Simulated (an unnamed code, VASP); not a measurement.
## One calculation of InSb, two programs

```
In Sb
1.0
     3.09102    0.00000    0.00000
     0.00000    6.23383    0.00000
     0.00000    0.00000    3.09075
In Sb
1 1
Direct
  0.00000 0.00000 0.12457
  0.00000 0.50000 0.12543
```

Alike in both runs: task single point; functional PBE; k mesh 20 × 10 × 20; occupations gaussian, width 0.15 eV; no spin polarisation.

|  | VASP | unnamed code |
| --- | --- | --- |
| version | VASP 6.6.1 | unnamed code |
| potentials or method | VASP PAW PBE potentials, release 64 (In_d, Sb), cutoff 520 eV | scalar-relativistic, plane waves, PAW |
| valence electrons in the cell | 18 | 28 |

|  | VASP | unnamed code | unnamed code less VASP |
| --- | --- | --- | --- |
| gap on the k mesh at the Fermi level (eV) | none | none | - |
| pressure (GPa) | 0.0 | 0.0 | +0.03 |
| traceless stress, the component that is largest in VASP (GPa) | 0.34 | 0.34 | +0.002 |

A gap of «none» marks a metal or a gap that the smearing closes. VASP's potentials hold 18 valence electrons a cell and the unnamed code's 28, so a difference there can come from the potentials and not from the codes.

Spin-orbit coupling is off throughout.

Cost of the runs:

|  | VASP | unnamed code |
| --- | --- | --- |
| wall time | not given | 57 s |
| run on | 1 core | 2 threads |
| processor | Intel Xeon 6975P-C | Intel Xeon at 2.7 GHz |
| launch command | `mpirun -np 1 vasp_std > vasp.out` | `dft run input.yaml --threads 2 --pin off --max-ram 5120MiB --backend cpu --events-out ev --progress --plain --runs-dir out` |

Each run was timed once on a shared host, so it is rough. A time includes anything else that the run computed. The unnamed code was a development build. These times show the scale of the cost.
